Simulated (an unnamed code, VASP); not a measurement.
**Two plane-wave programs on Li2O**

```
Li O
1.0
    -1.81360    1.81360    2.51466
     1.81360   -1.81360    2.51466
     1.81360    1.81360   -2.51466
Li O
2 1
Direct
  0.99992 0.49992 0.50000
  0.50008 0.00008 0.50000
  0.50000 0.50000 0.00000
```

Alike in both runs: functional PBE; k mesh 6 × 6 × 6; occupations gaussian, width 0.15 eV; no spin polarisation.

The unnamed code relaxed the structure, and its values are those at the end. VASP's run is a single point on that final structure, the one shown.

|  | VASP | unnamed code |
| --- | --- | --- |
| version | VASP 6.6.1 | unnamed code |
| potentials or method | VASP PAW PBE potentials, release 64 (Li_sv, O), cutoff 750 eV | scalar-relativistic, plane waves, PAW |
| valence electrons in the cell | 12 | 12 |

VASP gave:

```
gap on the k mesh at the Fermi level (eV) : 2.62
least direct gap on the mesh (eV)         : 2.62
pressure (GPa)                            : 0.7
```

Q: Which values does the unnamed code return?

A: gap on the k mesh at the Fermi level (eV): 2.62; least direct gap on the mesh (eV): 2.62; pressure (GPa): 0.6.

How long it took:

|  | unnamed code | VASP |
| --- | --- | --- |
| wall time | 3.8 s | not given |
| run on | 1 thread | 1 core |
| processor | Arm Neoverse V2 | Intel Xeon 8259CL |
| launch command | `dft run input.yaml --threads 1 --pin off --max-ram 2560MiB --backend cpu --events-out ev --progress --plain --runs-dir out` | `mpirun -np 1 vasp_std > vasp.out` |

Each time is that of a single run on a host shared with other jobs, which can slow it. The unnamed code's time covers its whole relaxation, of 4 steps. The unnamed code was a development build. These times show the scale of the cost.
